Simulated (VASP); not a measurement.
# CdSi4P2 (R-3m) in VASP: single point with PBE

Aim: the single point of CdSi4P2 with PBE.

All numbers are computed with VASP 6.6.1; they aren't measurements. Logs are shortened: lines on timing, memory, paths and dates and some standing lists are left out, and cuts for length are marked.

## (1) The cell of the first run

Symmetry: R-3m, No. 166, trigonal system. The conventional cell has a = 5.363 Å, b = 5.363 Å, c = 25.473 Å, α = 90.00°, β = 90.00°, γ = 120.00°. Within 3.0 Å of Cd (site symmetry -3m) lie 2 P at 2.25 Å. Si (site symmetry 3m) has 3 P at 3.19 Å and 3 Cd at 3.44 Å and 6 Si at 3.53 to 4.31 Å within 4.4 Å. Si (site symmetry 3m) has 4 P at 3.05 to 3.24 Å and 6 Si at 3.53 to 3.74 Å within 4.0 Å. Within 3.3 Å of P (site symmetry 3m) lie 1 Cd at 2.25 Å and 7 Si at 3.05 to 3.24 Å.

## (2) Single point, PBE

INCAR reads:

```
SYSTEM = CdSi4P2
PREC     = Accurate       ! precision mode
ENCUT    = 500            ! plane-wave cutoff, eV
EDIFF    = 1E-6           ! SCF threshold, eV
ISMEAR   = 0              ! smearing method
SIGMA    = 0.0151         ! smearing width, eV
LREAL    = .False.        ! projectors in reciprocal space
LASPH    = .True.         ! aspherical terms in the spheres
NELM     = 120            ! most SCF steps
ALGO     = Normal         ! electronic algorithm
ISIF     = 2              ! what is computed and relaxed
LWAVE    = .False.        ! write WAVECAR
LCHARG   = .False.        ! write CHGCAR
GGA      = PE             ! functional
NELECT   = 39.0         
NBANDS   = 28             ! bands
GGA_COMPAT= .False.
```

KPOINTS reads:

```
regular mesh
0
Gamma
  6 6 6
  0 0 0
```

POSCAR reads:

```
CdSi4P2
1.0
    2.6814140000      4.6443440000      0.0000000000
   -2.6814140000      4.6443440000      0.0000000000
   -2.6814140000      1.5481120000      8.4909100000
Cd Si P
1 4 2
Direct
    0.0000000000      0.0000000000      0.0000000000
    0.3921000000      0.2158000000      0.1763000000
    0.6079000000      0.7842000000      0.8237000000
    0.2080000000      0.5840000000      0.6240000000
    0.7920000000      0.4160000000      0.3760000000
    0.0884000000      0.8232000000      0.2652000000
    0.9116000000      0.1768000000      0.7348000000
```

Potentials or basis: VASP PAW PBE potentials, release 64 (Cd, Si, P).

Command:

```
$ cat potpaw_PBE.64/Cd/POTCAR potpaw_PBE.64/Si/POTCAR potpaw_PBE.64/P/POTCAR > POTCAR
$ mpirun -np 1 vasp_std > vasp.out
```

OUTCAR:

```text
SYSTEM = CdSi4P2
   PREC = Accurate
   ENCUT = 500
   EDIFF = 1E-6
   ISMEAR = 0
   LREAL = .False.
   LASPH = .True.
   NELM = 120
   ISIF = 2
   GGA = PE
   NELECT = 39.0

 ion  position               nearest neighbor table
   1  0.000  0.000  0.000-   6 2.25   7 2.25   2 3.44   3 3.44   3 3.44   3 3.44   2 3.44   2 3.44

   2  0.392  0.216  0.176-   1 3.44   1 3.44   1 3.44
   3  0.608  0.784  0.824-   1 3.44   1 3.44   1 3.44
   4  0.208  0.584  0.624-   6 3.05
   5  0.792  0.416  0.376-   7 3.05
   6  0.088  0.823  0.265-   1 2.25   4 3.05
   7  0.912  0.177  0.735-   1 2.25   5 3.05

  LATTYP: Found a trigonal (rhomboedric) cell.
 ALAT       =     9.0378196725
 COS(alpha) =     0.8239522831

  Lattice vectors:

 A1 = (   2.6814140000,   1.5481120000,   8.4909100000)
 A2 = (  -2.6814140000,   1.5481120000,   8.4909100000)
 A3 = (  -0.0000000000,  -3.0962320000,   8.4909100000)

Analysis of symmetry for initial positions (statically):
=====================================================================
 Subroutine PRICEL returns:
 Original cell was already a primitive cell.

 Routine SETGRP: Setting up the symmetry group for a
 trigonal (rhombohedral) supercell.

 Subroutine GETGRP returns: Found 12 space group operations
 (whereof 12 operations were pure point group operations)
 out of a pool of 12 trial point group operations.

The static configuration has the point symmetry D_3d.

Analysis of symmetry for dynamics (positions and initial velocities):
=====================================================================
 Subroutine PRICEL returns:
 Original cell was already a primitive cell.

 Routine SETGRP: Setting up the symmetry group for a
 trigonal (rhombohedral) supercell.

 Subroutine GETGRP returns: Found 12 space group operations
 (whereof 12 operations were pure point group operations)
 out of a pool of 12 trial point group operations.

The dynamic configuration has the point symmetry D_3d.

 Subroutine INISYM returns: Found 12 space group operations
 (whereof 12 operations are pure point group operations),
 and found     1 'primitive' translations

----------------------------------------------------------------------------------------

                                     Primitive cell

  volume of cell :     211.4816

  direct lattice vectors                    reciprocal lattice vectors
     2.681414000  4.644344000  0.000000000     0.186468781  0.107657831  0.039257703
    -2.681414000  4.644344000  0.000000000    -0.186468781  0.107657831 -0.078515304
    -2.681414000  1.548112000  8.490910000     0.000000000  0.000000000  0.117773007

  length of vectors
     5.362826888  5.362826888  9.037819672     0.218865214  0.229184353  0.117773007

  position of ions in fractional coordinates (direct lattice)
     0.000000000  0.000000000  0.000000000
     0.392100000  0.215800000  0.176300000
     0.607900000  0.784200000  0.823700000
     0.208000000  0.584000000  0.624000000
     0.792000000  0.416000000  0.376000000
     0.088400000  0.823200000  0.265200000
     0.911600000  0.176800000  0.734800000

  ion indices of the primitive-cell ions
   primitive index   ion index
                 1           1
                 2           2
                 3           3
                 4           4
                 5           5
                 6           6
                 7           7

----------------------------------------------------------------------------------------

 KPOINTS: regular mesh

Automatic generation of k-mesh.
 Grid dimensions read from file:
 generate k-points for:    6    6    6

 Generating k-lattice:

  Cartesian coordinates                     Fractional coordinates (reciprocal lattice)
     0.031078130  0.017942972  0.006542950     0.166666667 -0.000000000 -0.000000000
    -0.031078130  0.017942972 -0.013085884    -0.000000000  0.166666667 -0.000000000
     0.000000000  0.000000000  0.019628834     0.000000000  0.000000000  0.166666667

  Length of vectors
     0.036477536  0.038197392  0.019628834

  Shift w.r.t. Gamma in fractional coordinates (k-lattice)
     0.000000000  0.000000000  0.000000000

 Subroutine IBZKPT returns following result:
 ===========================================

 Found     32 irreducible k-points:

 Following reciprocal coordinates:
            Coordinates               Weight
  0.000000  0.000000  0.000000      1.000000
  0.166667  0.000000 -0.000000      6.000000
  0.333333  0.000000 -0.000000      6.000000
  0.500000  0.000000 -0.000000      3.000000
  0.000000  0.166667  0.000000      6.000000
  0.333333  0.166667 -0.000000      6.000000
[... 16 lines left out ...]
 -0.166667  0.500000  0.166667     12.000000
  0.000000 -0.333333  0.166667      6.000000
 [... further k-points ...]
   k-points           NKPTS =     32   k-points in BZ     NKDIM =     32   number of bands    NBANDS=     28
   number of dos      NEDOS =    301   number of ions     NIONS =      7
   total plane-waves  NPLWV = 112000
   dimension x,y,z NGX =    40 NGY =   40 NGZ =   70
   dimension x,y,z NGXF=    80 NGYF=   80 NGZF=  140
   ions per type =               1   4   2
   NGX,Y,Z   is equivalent  to a cutoff of  12.40, 12.40, 12.88 a.u.
   NGXF,Y,Z  is equivalent  to a cutoff of  24.80, 24.80, 25.75 a.u.
 SYSTEM =  CdSi4P2
   PREC   = accura    normal or accurate (medium, high low for compatibility)
   ISTART =      0    job   : 0-new  1-cont  2-samecut
   ICHARG =      2    charge: 1-file 2-atom 10-const
   ISPIN  =      1    spin polarized calculation?
   LNONCOLLINEAR =      F non collinear calculations
   LSORBIT =      F    spin-orbit coupling
   LASPH  =      T    aspherical Exc in radial PAW
   ENCUT  =  500.0 eV  36.75 Ry    6.06 a.u.   9.78  9.78 16.48*2*pi/ulx,y,z
   NELM   =    120;   NELMIN=  2; NELMDL= -5     # of ELM steps
   EDIFF  = 0.1E-05   stopping-criterion for ELM
   LREAL  =      F    real-space projection
   EDIFFG = 0.1E-04   stopping-criterion for IOM
   NSW    =      0    number of steps for IOM
   IBRION =     -1    ionic relax: 0-MD 1-quasi-New 2-CG
   NFREE  =      0    steps in history (QN), initial steepest desc. (CG)
   ISIF   =      2    stress and relaxation
   ISYM   =      2    0-nonsym 1-usesym 2-fastsym
   POTIM  = 0.5000    time-step for ionic-motion
   TEBEG  =    0.0;   TEEND  =   0.0 temperature during run
   PSTRESS=    0.0 pullay stress
   NELECT =      39.0000    total number of electrons
   NUPDOWN=      -1.0000    fix difference up-down
   EMIN   =  10.00;   EMAX   =-10.00  energy-range for DOS
   EFERMI =   0.00;   METHOD = LEGACY
   ISMEAR =     0;   SIGMA  =   0.02  broadening in eV -4-tet -1-fermi 0-gaus
   EFERMI_NEDOS =   21; number of points for ismear=-14 and -15
   IALGO  =     38    algorithm
   IMIX   =      4    mixing-type and parameters
     AMIX     =   0.40;   BMIX     =  1.00
     AMIX_MAG =   1.60;   BMIX_MAG =  1.00
  volume/ion in A,a.u.               =      30.21       203.88
  Fermi-wavevector in a.u.,A,eV,Ry     =   0.931835  1.760912 11.814155  0.868316
  Thomas-Fermi vector in A             =   2.058369
   LORBIT       =      0    0 simple, 1 ext, 2 COOP (PROOUT), +10 PAW based schemes
   GGA     = PE    functional components
   LHFCALC =     F    Hartree Fock is set to
   AEXX    =    0.0000 exact exchange contribution
   IVDW    =     0    specifies the selected vdW correction
   LEPSILON=     F    determine dielectric tensor
   LRPA    =     F    only Hartree local field effects (RPA)
 non-spin polarized calculation
 Gauss-broadening in eV      SIGMA  =   0.02
  energy-cutoff  :      500.00
  volume of cell :      211.48
 maximum number of plane-waves:      5401
   NGX = 19   NGY = 19   NGZ = 33

 number of electron      38.9999998 magnetization

 Free energy of the ion-electron system (eV)
  ---------------------------------------------------
  ext. energy  EPLUGINS =         0.00000000
  ---------------------------------------------------
  free energy    TOTEN  =       -20.22478211 eV

  energy without entropy =      -20.22376135  energy(sigma->0) =      -20.22427173

 E-fermi :   2.5587     XC(G=0):  -8.4426

 val. band max:        2.5523821940   @ k =   0.5000   0.0000  -0.0000
 cond. band min:       2.5613035190   @ k =  -0.3333   0.1667   0.0000
 fundamental gap:      0.0089213249
 Fermi energy:         2.5586633677

 k-point     1 :       0.0000    0.0000    0.0000
  band No.  band energies     occupation
      1      -9.4038      2.00000
      2      -7.8586      2.00000
      3      -6.8623      2.00000
      4      -6.8623      2.00000
      5      -6.8333      2.00000
      6      -6.4915      2.00000
[... 20 lines left out ...]
     27       4.8275      0.00000
     28       5.0979      0.00000

 k-point     2 :       0.1667    0.0000   -0.0000
  band No.  band energies     occupation
      1      -9.3664      2.00000
      2      -7.8031      2.00000
      3      -6.8727      2.00000
      4      -6.8637      2.00000
      5      -6.7344      2.00000
      6      -6.4957      2.00000
[... 20 lines left out ...]
     27       4.7308      0.00000
     28       5.4268      0.00000

 k-point     3 :       0.3333    0.0000   -0.0000
  band No.  band energies     occupation
      1      -9.2904      2.00000
      2      -7.6741      2.00000
      3      -6.9023      2.00000
      4      -6.8666      2.00000
      5      -6.5246      2.00000
      6      -6.4777      2.00000
[... 20 lines left out ...]
     27       4.5039      0.00000
     28       5.1544      0.00000

 k-point     4 :       0.5000    0.0000   -0.0000
  band No.  band energies     occupation
      1      -9.2519      2.00000
      2      -7.5956      2.00000
      3      -6.9248      2.00000
      4      -6.8680      2.00000
      5      -6.5209      2.00000
      6      -6.4730      2.00000
[... 20 lines left out ...]
     27       4.8071      0.00000
     28       4.8561      0.00000

 k-point     5 :       0.0000    0.1667    0.0000
  band No.  band energies     occupation
      1      -9.3603      2.00000
      2      -7.8370      2.00000
      3      -6.8728      2.00000
      4      -6.8636      2.00000
      5      -6.6975      2.00000
      6      -6.4962      2.00000
[... 20 lines left out ...]
     27       4.9788      0.00000
     28       5.3753      0.00000

 k-point     6 :       0.3333    0.1667   -0.0000
  band No.  band energies     occupation
      1      -9.3131      2.00000
      2      -7.6876      2.00000
      3      -6.8900      2.00000
      4      -6.8693      2.00000
      5      -6.5772      2.00000
      6      -6.5019      2.00000
[... 463 lines left out ...]
      5      -6.5183      2.00000
      6      -6.4730      2.00000
[... 20 lines left out ...]
     27       4.7417      0.00000
     28       4.8304      0.00000

 k-point    22 :      -0.3333    0.5000    0.1667
  band No.  band energies     occupation
      1      -9.2343      2.00000
      2      -7.7012      2.00000
      3      -6.9104      2.00000
      4      -6.8767      2.00000
      5      -6.5098      2.00000
      6      -6.4818      2.00000
[... 20 lines left out ...]
     27       4.7913      0.00000
     28       5.0789      0.00000

 k-point    23 :      -0.1667    0.5000    0.1667
  band No.  band energies     occupation
      1      -9.2283      2.00000
      2      -7.7296      2.00000
      3      -6.9118      2.00000
      4      -6.8763      2.00000
      5      -6.5092      2.00000
      6      -6.4819      2.00000
[... 20 lines left out ...]
     27       4.7907      0.00000
     28       5.2432      0.00000

 k-point    24 :       0.0000   -0.3333    0.1667
  band No.  band energies     occupation
      1      -9.2521      2.00000
      2      -7.8641      2.00000
      3      -6.9017      2.00000
      4      -6.8662      2.00000
      5      -6.5108      2.00000
      6      -6.4777      2.00000
[... 20 lines left out ...]
     27       4.8796      0.00000
     28       5.2559      0.00000

 [... further k-points ...]

------------------------ aborting loop because EDIFF is reached ----------------------------------------

  FORCE on cell =-STRESS in cart. coord.  units (eV):
  Direction    XX          YY          ZZ          XY          YZ          ZX
  --------------------------------------------------------------------------------------
  -------------------------------------------------------------------------------------
  Total       -7.6357885     -7.6357843      9.7410064      0.0000000     -0.0000031     -0.0000000
  in kB      -57.8484851    -57.8484531     73.7975469      0.0000000     -0.0000232     -0.0000000
  external PRESSURE =     -13.9664637 kB  Pullay stress =       0.0000000 kB

 VOLUME and BASIS-vectors are now :
 -----------------------------------------------------------------------------
  energy-cutoff  :      500.00
  volume of cell :      211.48
      direct lattice vectors                 reciprocal lattice vectors
     2.681414000  4.644344000  0.000000000     0.186468781  0.107657831  0.039257703
    -2.681414000  4.644344000  0.000000000    -0.186468781  0.107657831 -0.078515304
    -2.681414000  1.548112000  8.490910000     0.000000000  0.000000000  0.117773007

 POSITION                                       TOTAL-FORCE (eV/Angst)
 -----------------------------------------------------------------------------------
      0.00000      0.00000      0.00000         0.000000     -0.000000      0.000000
      0.00000      3.09623      1.49695        -0.000000     -0.000000      0.457587
     -2.68141      7.74057      6.99396         0.000000      0.000000     -0.457587
     -2.68141      4.64434      5.29833        -0.000000     -0.000000      0.205076
      0.00000      6.19246      3.19258         0.000000      0.000000     -0.205076
     -2.68141      4.64434      2.25179         0.000000     -0.000001      3.492157
      0.00000      6.19246      6.23912        -0.000000      0.000001     -3.492157
 -----------------------------------------------------------------------------------
    total drift:                                0.000000     -0.000000      0.000000

  FREE ENERGIE OF THE ION-ELECTRON SYSTEM (eV)
  ---------------------------------------------------
  free  energy   TOTEN  =       -20.2247821139 eV

  energy  without entropy=      -20.2237613524  energy(sigma->0) =      -20.22427173
```

Wall time 3.9 min (1 thread of Intel Xeon (Emerald Rapids), shared host); peak memory 0.44 GiB.

Results:

* Free energy: -20.2248 eV
* Largest force: 3.492 eV/Å

Forces in eV/Å, atoms in the order of the input:
```
Cd   0.000  0.000  0.000
Si   0.000  0.000  0.458
Si   0.000  0.000 -0.458
Si   0.000  0.000  0.205
Si   0.000  0.000 -0.205
P    0.000  0.000  3.492
P    0.000  0.000 -3.492
```

Levels at points of the mesh, in eV from the Fermi level:
```
           k point  band 17  band 18  band 19  band 20  band 21  band 22
(0.00, 0.00, 0.00)    -2.32    -1.03    -1.03    -0.69    -0.58    -0.58
(0.50, 0.00, 0.00)    -1.06    -0.89    -0.01     0.77     0.78     1.02
(0.00, 0.50, 0.00)    -1.33    -0.86    -0.49    -0.20     1.03     1.31
(0.00, 0.00, 0.50)    -1.92    -0.99    -0.99    -0.80    -0.80     0.11
```

Caveat: the cell carries a net charge on a neutralising background, which shifts energy and pressure; the cell is charged against a uniform background, so pressure and absolute levels hang on convention; an odd number of electrons without spin polarisation forces a metal; a magnetic or distorted state may lie lower.
